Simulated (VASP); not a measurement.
# AlN (P6_3mc) in VASP: notebook

The runs below take AlN through single point, with PBEsol.

All numbers are computed with VASP 6.6.1; they aren't measurements. Logs are shortened: lines on timing, memory, paths and dates and some standing lists are left out, and cuts for length are marked.

### Step 1. The cell of the first run

Symmetry: P6_3mc, No. 186, hexagonal system. The conventional cell has a = 3.082 Å, b = 3.082 Å, c = 4.933 Å, α = 90.00°, β = 90.00°, γ = 120.00°. Within 2.5 Å of Al (site symmetry 3m) lie 4 N at 1.87 to 1.89 Å. N (site symmetry 3m) has 4 Al at 1.87 to 1.89 Å within 2.5 Å.

### Step 2. Single point, PBEsol, non-collinear spin, zero start, spin-orbit coupling

Input file INCAR:

```
PREC = Accurate
ENCUT = 600
EDIFF = 1E-6
ISMEAR = 0
SIGMA = 0.01
LREAL = False
LASPH = True
NELM = 200
ALGO = Normal
ISIF = 2
LWAVE = False
LCHARG = True
MAGMOM = 0 0 0 0 0 0 0 0 0 0 0 0
LORBIT = 11
LSORBIT = True
GGA_COMPAT = False
LORBMOM = True
GGA = PS
LVHAR = True
NBANDS = 30
```

Input file KPOINTS:

```
regular mesh
0
Gamma
  9 9 4
```

Input file POSCAR:

```
AlN
1.0
    3.0824492512      0.0000000000      0.0000000000
   -1.5412246256      2.6694793574      0.0000000000
    0.0000000000      0.0000000000      4.9332491007
Al N
2 2
Direct
    0.3333333333      0.6666666667     -0.0000899412
    0.6666666667      0.3333333333      0.4999100588
    0.3333333333      0.6666666667      0.3820899412
    0.6666666667      0.3333333333      0.8820899412
```

Potentials or basis: VASP PAW PBE potentials, release 64 (Al, N).

Launch:

```console
> cat potpaw_PBE.64/Al/POTCAR potpaw_PBE.64/N/POTCAR > POTCAR
> mpirun -np 1 vasp_ncl > vasp.out
```

OUTCAR:

```text
PREC = Accurate
   ENCUT = 600
   EDIFF = 1E-6
   ISMEAR = 0
   LREAL = False
   LASPH = True
   NELM = 200
   ISIF = 2
   LORBIT = 11
   LSORBIT = True
   GGA = PS

 ion  position               nearest neighbor table
   1  0.333  0.667  1.000-   4 1.87   4 1.87   4 1.87   3 1.89   2 3.04   2 3.04   2 3.04   2 3.04
                             2 3.04   2 3.04
   2  0.667  0.333  0.500-   3 1.87   3 1.87   3 1.87   4 1.89   1 3.04   1 3.04   1 3.04   1 3.04
                             1 3.04   1 3.04
   3  0.333  0.667  0.382-   2 1.87   2 1.87   2 1.87   1 1.89
   4  0.667  0.333  0.882-   1 1.87   1 1.87   1 1.87   2 1.89

  LATTYP: Found a hexagonal cell.
 ALAT       =     3.0824492512
 C/A-ratio  =     1.6004315720

  Lattice vectors:

 A1 = (   3.0824492512,   0.0000000000,   0.0000000000)
 A2 = (  -1.5412246256,   2.6694793574,   0.0000000000)
 A3 = (   0.0000000000,   0.0000000000,   4.9332491007)

Analysis of symmetry for initial positions (statically):
=====================================================================
 Subroutine PRICEL returns:
 Original cell was already a primitive cell.

 Routine SETGRP: Setting up the symmetry group for a
 hexagonal supercell.

 Subroutine GETGRP returns: Found 12 space group operations
 (whereof  6 operations were pure point group operations)
 out of a pool of 24 trial point group operations.

The static configuration has the point symmetry C_3v.
 The point group associated with its full space group is C_6v.

Analysis of symmetry for dynamics (positions and initial velocities):
=====================================================================
 Subroutine PRICEL returns:
 Original cell was already a primitive cell.

 Routine SETGRP: Setting up the symmetry group for a
 hexagonal supercell.

 Subroutine GETGRP returns: Found 12 space group operations
 (whereof  6 operations were pure point group operations)
 out of a pool of 24 trial point group operations.

The dynamic configuration has the point symmetry C_3v.
 The point group associated with its full space group is C_6v.

Analysis of structural, dynamic, and magnetic symmetry:
=====================================================================
 Subroutine PRICEL returns:
 Original cell was already a primitive cell.

 Routine SETGRP: Setting up the symmetry group for a
 hexagonal supercell.

 Subroutine GETGRP returns: Found 12 space group operations
 (whereof  6 operations were pure point group operations)
 out of a pool of 24 trial point group operations.

The overall configuration has the point symmetry C_3v.
 The point group associated with its full space group is C_6v.

 Subroutine INISYM returns: Found 12 space group operations
 (whereof  6 operations are pure point group operations),
 and found     1 'primitive' translations

----------------------------------------------------------------------------------------

                                     Primitive cell

  volume of cell :      40.5934

  direct lattice vectors                    reciprocal lattice vectors
     3.082449251  0.000000000  0.000000000     0.324417344  0.187302441  0.000000000
    -1.541224626  2.669479357  0.000000000     0.000000000  0.374604882  0.000000000
     0.000000000  0.000000000  4.933249101     0.000000000  0.000000000  0.202706164

  length of vectors
     3.082449251  3.082449251  4.933249101     0.374604882  0.374604882  0.202706164

  position of ions in fractional coordinates (direct lattice)
     0.333333333  0.666666667  0.999910059
     0.666666667  0.333333333  0.499910059
     0.333333333  0.666666667  0.382089941
     0.666666667  0.333333333  0.882089941

  ion indices of the primitive-cell ions
   primitive index   ion index
                 1           1
                 2           2
                 3           3
                 4           4

----------------------------------------------------------------------------------------

 KPOINTS: regular mesh

Automatic generation of k-mesh.
 Grid dimensions read from file:
 generate k-points for:    9    9    4

 Generating k-lattice:

  Cartesian coordinates                     Fractional coordinates (reciprocal lattice)
     0.036046372  0.020811382  0.000000000     0.111111111  0.000000000  0.000000000
     0.000000000  0.041622765  0.000000000     0.000000000  0.111111111  0.000000000
     0.000000000  0.000000000  0.050676541     0.000000000  0.000000000  0.250000000

  Length of vectors
     0.041622765  0.041622765  0.050676541

  Shift w.r.t. Gamma in fractional coordinates (k-lattice)
     0.000000000  0.000000000  0.000000000

[... 60 lines left out ...]
   PSTRESS=    0.0 pullay stress
   NELECT =      16.0000    total number of electrons
   NUPDOWN=      -1.0000    fix difference up-down
   EMIN   =  10.00;   EMAX   =-10.00  energy-range for DOS
   EFERMI =   0.00;   METHOD = LEGACY
   ISMEAR =     0;   SIGMA  =   0.01  broadening in eV -4-tet -1-fermi 0-gaus
   EFERMI_NEDOS =   21; number of points for ismear=-14 and -15
   IALGO  =     38    algorithm
   IMIX   =      4    mixing-type and parameters
     AMIX     =   0.40;   BMIX     =  1.00
     AMIX_MAG =   1.60;   BMIX_MAG =  1.00
  volume/ion in A,a.u.               =      10.15        68.48
  Fermi-wavevector in a.u.,A,eV,Ry     =   1.200318  2.268272 19.602774  1.440763
  Thomas-Fermi vector in A             =   2.336157
   LORBIT       =     11    0 simple, 1 ext, 2 COOP (PROOUT), +10 PAW based schemes
   GGA     = PS    functional components
   LHFCALC =     F    Hartree Fock is set to
   AEXX    =    0.0000 exact exchange contribution
   IVDW    =     0    specifies the selected vdW correction
   LEPSILON=     F    determine dielectric tensor
   LRPA    =     F    only Hartree local field effects (RPA)
 Gauss-broadening in eV      SIGMA  =   0.01
  energy-cutoff  :      600.00
  volume of cell :       40.59
 maximum number of plane-waves:      2774
 NGX is ok and might be reduce to    28

 number of electron      16.0000000 magnetization      -0.0000000      0.0000000      0.0000000

 number of electron      16.0000000 magnetization       0.0000000      0.0000000      0.0000000

 number of electron      16.0000000 magnetization      -0.0000000     -0.0000000     -0.0000000

 number of electron      16.0000000 magnetization       0.0000000     -0.0000000     -0.0000000

 Free energy of the ion-electron system (eV)
  ---------------------------------------------------
  ext. energy  EPLUGINS =         0.00000000
  ---------------------------------------------------
  free energy    TOTEN  =       -31.29050592 eV

  energy without entropy =      -31.29050592  energy(sigma->0) =      -31.29050592

 E-fermi :   6.4643     XC(G=0): -11.2327

 val. band max:        6.3496857620   @ k =   0.0000   0.0000   0.0000
 cond. band min:      10.7255875412   @ k =   0.0000   0.0000   0.0000
 fundamental gap:      4.3759017792
 Fermi energy:         6.4642683906

 k-point     1 :       0.0000    0.0000    0.0000
  band No.  band energies     occupation
      1      -9.0020      1.00000
      2      -9.0020      1.00000
      3      -6.7258      1.00000
      4      -6.7258      1.00000
      5       0.1570      1.00000
      6       0.1570      1.00000
[... 733 lines left out ...]
     27      18.5697      0.00000
     28      18.5718      0.00000

 [... further k-points ...]

 [bands above 28 left out]

------------------------ aborting loop because EDIFF is reached ----------------------------------------

  FORCE on cell =-STRESS in cart. coord.  units (eV):
  Direction    XX          YY          ZZ          XY          YZ          ZX
  --------------------------------------------------------------------------------------
  -------------------------------------------------------------------------------------
  Total        1.6640974      1.6640974      1.5123751      0.0000000      0.0000000      0.0000000
  in kB       65.6800956     65.6800956     59.6917815      0.0000000      0.0000000      0.0000000
  external PRESSURE =      63.6839909 kB  Pullay stress =       0.0000000 kB

 VOLUME and BASIS-vectors are now :
 -----------------------------------------------------------------------------
  energy-cutoff  :      600.00
  volume of cell :       40.59
      direct lattice vectors                 reciprocal lattice vectors
     3.082449251  0.000000000  0.000000000     0.324417344  0.187302441  0.000000000
    -1.541224626  2.669479357  0.000000000     0.000000000  0.374604882  0.000000000
     0.000000000  0.000000000  4.933249101     0.000000000  0.000000000  0.202706164

 POSITION                                       TOTAL-FORCE (eV/Angst)
 -----------------------------------------------------------------------------------
     -0.00000      1.77965      4.93281         0.000000      0.000000     -0.000664
      1.54122      0.88983      2.46618         0.000000      0.000000     -0.000664
     -0.00000      1.77965      1.88494        -0.000000      0.000000      0.000664
      1.54122      0.88983      4.35157         0.000000     -0.000000      0.000664
 -----------------------------------------------------------------------------------
    total drift:                               -0.000000      0.000000     -0.000602

  FREE ENERGIE OF THE ION-ELECTRON SYSTEM (eV)
  ---------------------------------------------------
  free  energy   TOTEN  =       -31.2905059247 eV

  energy  without entropy=      -31.2905059247  energy(sigma->0) =      -31.29050592

 orbital moment (x)

 # of ion     p       tot
 --------------------------------
  1         0.000   0.000
  2         0.000   0.000
  3         0.000   0.000
  4        -0.000  -0.000
 --------------------------------
            0.000   0.000

 orbital moment (y)

 # of ion     p       tot
 --------------------------------
  1         0.000   0.000
  2         0.000   0.000
  3        -0.000  -0.000
  4        -0.000  -0.000
 --------------------------------
            0.000   0.000

 orbital moment (z)

 # of ion     p       tot
 --------------------------------
  1         0.000   0.000
  2        -0.000  -0.000
  3         0.000   0.000
  4        -0.000  -0.000
 --------------------------------
           -0.000  -0.000

 Spin-Orbit-Coupling matrix elements

 Ion:    1  E_soc:     -0.0001031
 l=   1
     0.0000000    -0.0000171    -0.0000175
    -0.0000171     0.0000000    -0.0000171
    -0.0000175    -0.0000171     0.0000000
 l=   2
     0.0000000     0.0000000     0.0000000     0.0000000     0.0000000
     0.0000000     0.0000000     0.0000000     0.0000000     0.0000000
     0.0000000     0.0000000     0.0000000     0.0000000     0.0000000
     0.0000000     0.0000000     0.0000000     0.0000000     0.0000000
     0.0000000     0.0000000     0.0000000     0.0000000     0.0000000
 l=   3
     0.0000000     0.0000000     0.0000000     0.0000000     0.0000000     0.0000000     0.0000000
     0.0000000     0.0000000     0.0000000     0.0000000     0.0000000     0.0000000     0.0000000
     0.0000000     0.0000000     0.0000000     0.0000000     0.0000000     0.0000000     0.0000000
     0.0000000     0.0000000     0.0000000     0.0000000     0.0000000     0.0000000     0.0000000
[... 49 lines left out ...]
 l=   2
     0.0000000     0.0000000     0.0000000     0.0000000     0.0000000
     0.0000000     0.0000000     0.0000000     0.0000000     0.0000000
     0.0000000     0.0000000     0.0000000     0.0000000     0.0000000
     0.0000000     0.0000000     0.0000000     0.0000000     0.0000000
     0.0000000     0.0000000     0.0000000     0.0000000     0.0000000
 l=   3
     0.0000000     0.0000000     0.0000000     0.0000000     0.0000000     0.0000000     0.0000000
     0.0000000     0.0000000     0.0000000     0.0000000     0.0000000     0.0000000     0.0000000
     0.0000000     0.0000000     0.0000000     0.0000000     0.0000000     0.0000000     0.0000000
     0.0000000     0.0000000     0.0000000     0.0000000     0.0000000     0.0000000     0.0000000
     0.0000000     0.0000000     0.0000000     0.0000000     0.0000000     0.0000000     0.0000000
     0.0000000     0.0000000     0.0000000     0.0000000     0.0000000     0.0000000     0.0000000
     0.0000000     0.0000000     0.0000000     0.0000000     0.0000000     0.0000000     0.0000000

 total charge

# of ion       s       p       d       tot
------------------------------------------
    1        0.374   0.458   0.000   0.831
    2        0.374   0.458   0.000   0.831
    3        1.217   2.642   0.000   3.859
    4        1.217   2.642   0.000   3.859
--------------------------------------------------
tot          3.180   6.200   0.000   9.380

 magnetization (x)

# of ion       s       p       d       tot
------------------------------------------
    1       -0.000   0.000   0.000  -0.000
    2        0.000   0.000   0.000   0.000
    3       -0.000   0.000   0.000  -0.000
    4        0.000   0.000   0.000   0.000
--------------------------------------------------
tot          0.000   0.000   0.000   0.000

 magnetization (y)

# of ion       s       p       d       tot
------------------------------------------
    1        0.000   0.000   0.000   0.000
    2        0.000   0.000   0.000   0.000
    3        0.000   0.000   0.000   0.000
    4        0.000  -0.000   0.000  -0.000
--------------------------------------------------
tot          0.000   0.000   0.000   0.000

 magnetization (z)

# of ion       s       p       d       tot
------------------------------------------
    1       -0.000   0.000   0.000   0.000
    2       -0.000   0.000   0.000   0.000
    3        0.000  -0.000   0.000  -0.000
    4        0.000   0.000   0.000   0.000
--------------------------------------------------
tot          0.000   0.000   0.000   0.000
```

Wall time 3.3 min (1 thread of AMD EPYC 7R13 (Zen 3), shared host); peak memory 0.31 GiB.

What came out:

| Item | Value |
| --- | --- |
| Free energy | -31.2905 eV |
| Pressure | 6.4 GPa |
| Net moment | 0.00 μB per cell |
| Valence electrons inside the program's atomic spheres | Al 0.83; N 3.86 |

Stress tensor (GPa, compression positive):
```
6.57 0.00 0.00
0.00 6.57 0.00
0.00 0.00 5.97
```

Moments on the atoms (μB; x, y, z):
```
Al  0.00 0.00 0.00
Al  0.00 0.00 0.00
N   0.00 0.00 0.00
N   0.00 0.00 0.00
```

Caveat: the cell stands under pressure; the PAW data sets were made with another functional, which shifts forces and pressure a little.

(Part 1 of 2 ends here.)
